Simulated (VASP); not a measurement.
# ScCo (Pm-3m) in VASP: notebook, part 2 of 2

VASP 6.6.1. Earlier steps stand in the parts before.

**4. Vibrations by perturbation theory, LDA**

This run uses another cell than the first one, of 13.96 Å³/atom.

INCAR reads:

```
SYSTEM = ScCo
ALGO     = Normal         ! electronic algorithm
EDIFF    = 1E-8           ! SCF threshold, eV
ENCUT    = 520            ! plane-wave cutoff, eV
GGA      = CA             ! functional
IBRION   = 8              ! ionic algorithm
ISIF     = 2              ! what is computed and relaxed
ISMEAR   = -1             ! smearing method
LASPH    = .TRUE.         ! aspherical terms in the spheres
LCHARG   = .FALSE.        ! write CHGCAR
LREAL    = .FALSE.        ! projectors in reciprocal space
LWAVE    = .FALSE.        ! write WAVECAR
NBANDS   = 17             ! bands
NELM     = 60             ! most SCF steps
NSW      = 1              ! ionic steps
PREC     = Accurate       ! precision mode
SIGMA    = 0.15           ! smearing width, eV
```

KPOINTS reads:

```
k-points
0
G
  14 14 14
  0 0 0
```

POSCAR reads:

```
ScCo
1.0
    3.0340249189      0.0000000000      0.0000000000
    0.0000000000      3.0340249189      0.0000000000
    0.0000000000      0.0000000000      3.0340249189
Sc Co
1 1
Direct
    0.5000000000      0.5000000000      0.5000000000
    0.0000000000      0.0000000000      0.0000000000
```

Potentials or basis: VASP PAW LDA potentials, release 64 (Sc_sv, Co).

On the command line:

```console
$ cat potpaw_LDA.64/Sc_sv/POTCAR potpaw_LDA.64/Co/POTCAR > POTCAR
$ mpirun -np 1 vasp_std > vasp.out
```

OUTCAR:

```text
SYSTEM = ScCo
   EDIFF = 1E-8
   ENCUT = 520
   GGA = CA
   IBRION = 8
   ISIF = 2
   ISMEAR = -1
   LASPH = .TRUE.
   LREAL = .FALSE.
   NELM = 60
   NSW = 1
   PREC = Accurate

 ion  position               nearest neighbor table
   1  0.500  0.500  0.500-   2 2.63   2 2.63   2 2.63   2 2.63   2 2.63   2 2.63   2 2.63   2 2.63

   2  0.000  0.000  0.000-   1 2.63   1 2.63   1 2.63   1 2.63   1 2.63   1 2.63   1 2.63   1 2.63

  LATTYP: Found a simple cubic cell.
 ALAT       =     3.0340249189

  Lattice vectors:

 A1 = (   3.0340249189,   0.0000000000,   0.0000000000)
 A2 = (   0.0000000000,   3.0340249189,   0.0000000000)
 A3 = (   0.0000000000,   0.0000000000,   3.0340249189)

Analysis of symmetry for initial positions (statically):
=====================================================================
 Subroutine PRICEL returns:
 Original cell was already a primitive cell.

 Routine SETGRP: Setting up the symmetry group for a
 simple cubic supercell.

 Subroutine GETGRP returns: Found 48 space group operations
 (whereof 48 operations were pure point group operations)
 out of a pool of 48 trial point group operations.

The static configuration has the point symmetry O_h .

Analysis of symmetry for dynamics (positions and initial velocities):
=====================================================================
 Subroutine PRICEL returns:
 Original cell was already a primitive cell.

 Routine SETGRP: Setting up the symmetry group for a
 simple cubic supercell.

[... 666 lines left out ...]
 -----------------------------------------------------------------------------------
    total drift:                                0.000000      0.000000     -0.000000

  FREE ENERGIE OF THE ION-ELECTRON SYSTEM (eV)
  ---------------------------------------------------
  free  energy   TOTEN  =       -15.7491780646 eV

  energy  without entropy=      -15.6681524731  energy(sigma->0) =      -15.70866527

[... ionic steps 2 to 3 ...]

--------------------------------------- Ionic step        4  -------------------------------------------

------------------------ aborting loop because EDIFF is reached ----------------------------------------

[... ionic steps 5 to 6 ...]

--------------------------------------- Ionic step        7  -------------------------------------------

 Free energy of the ion-electron system (eV)
  ---------------------------------------------------
  ---------------------------------------------------
  free energy    TOTEN  =        -0.16950057 eV

  energy without entropy =       -0.16950056

------------------------ aborting loop because EDIFF is reached ----------------------------------------

 INTERNAL STRAIN TENSOR  FOR ION    2  DIRECTION 1   (eV/Angst):
 -----------------------------------------------------------------------------
     0.06331  0.00000  0.00000
     0.00000 -0.01012  0.00000
     0.00000  0.00000 -0.01012

 INTERNAL STRAIN TENSOR FOR ION    2 for displacements in x,y,z  (eV/Angst):
          X           Y           Z          XY          YZ          ZX
  --------------------------------------------------------------------------------
  x     0.00000     0.00000     0.00000     0.00000     0.00000     0.00000
  y     0.00000     0.00000     0.00000     0.00000     0.00000     0.00000
  z     0.00000     0.00000     0.00000     0.00000     0.00000     0.00000

 SECOND DERIVATIVES (NOT SYMMETRIZED)
 ------------------------------------
               1X          1Y          1Z          2X          2Y          2Z
  1X    -4.691155   -0.000000    0.000000    4.691155    0.000000    0.000000
  1Y    -0.000000   -4.691155   -0.000000    0.000000    4.691155    0.000000
  1Z    -0.000000   -0.000000   -4.691155    0.000000    0.000000    4.691155
  2X     4.675571    0.000000    0.000000   -4.675571   -0.000000   -0.000000
  2Y     0.000000    4.675571    0.000000   -0.000000   -4.675571   -0.000000
  2Z     0.000000    0.000000    4.675571   -0.000000   -0.000000   -4.675571

 Eigenvectors and eigenvalues of the dynamical matrix
 ----------------------------------------------------

   1 f  =    6.700235 THz    42.098821 2PiTHz  223.495796 cm-1    27.709935 meV
             X         Y         Z           dx          dy          dz
      1.517012  1.517012  1.517012     0.000000   -0.000000   -0.753714
      0.000000  0.000000  0.000000     0.000000   -0.000000    0.657202
[... 21 lines left out ...]
   6 f/i=    0.005522 THz     0.034695 2PiTHz    0.184190 cm-1     0.022837 meV
             X         Y         Z           dx          dy          dz
      1.517012  1.517012  1.517012    -0.280212    0.090954    0.587472
      0.000000  0.000000  0.000000    -0.321362    0.104311    0.673744

--------------------------------------------------------------------------------------------------------

 ELASTIC MODULI CONTR FROM IONIC RELAXATION (kBar)
 Direction    XX          YY          ZZ          XY          YZ          ZX
 --------------------------------------------------------------------------------
 XX           0.0000      0.0000      0.0000      0.0000      0.0000      0.0000
 YY           0.0000      0.0000      0.0000      0.0000      0.0000      0.0000
 ZZ           0.0000      0.0000      0.0000      0.0000      0.0000      0.0000
 XY           0.0000      0.0000      0.0000      0.0000      0.0000      0.0000
 YZ           0.0000      0.0000      0.0000      0.0000      0.0000      0.0000
 ZX           0.0000      0.0000      0.0000      0.0000      0.0000      0.0000
 --------------------------------------------------------------------------------
```

stdout:

```text
POSCAR found type information on POSCAR ScCo
 POSCAR found :  2 types and       2 ions
 scaLAPACK will be used
 LDA part: xc-table for (Slater(with rela. corr.)+CA(PZ))
 , standard interpolation
 POSCAR, INCAR and KPOINTS ok, starting setup
 FFT: planning ... GRIDC
 FFT: planning ... GRID_SOFT
 FFT: planning ... GRID
 WAVECAR not read
 entering main loop
 Linear response reoptimize wavefunctions to high precision
 Linear response DOF=           2
 Linear response progress:
 first order change of Fermi-energy  -0.18516E-02
 force on displaced ion       1 direction 1 :  -4.691  -0.000   0.000
 Linear response progress:
 first order change of Fermi-energy   0.30022E-02
 force on displaced ion       2 direction 1 :  -4.676   0.000  -0.000
 Linear response finished
```

It took 2.6 min on 1 thread of Intel Xeon 6975P-C (Granite Rapids), shared host; peak memory 0.44 GiB.

Results:

- Highest phonon frequency at Γ: 223 cm⁻¹

Phonon frequencies in cm⁻¹ (negative: imaginary):
| q point | frequencies |
| --- | --- |
| (0.000, 0.000, 0.000) | 0 0 0 223 223 223 |

Caveat: the run has no spin polarisation. Spin polarisation is off, so any magnetic state and its effect on volume and gap are missing.
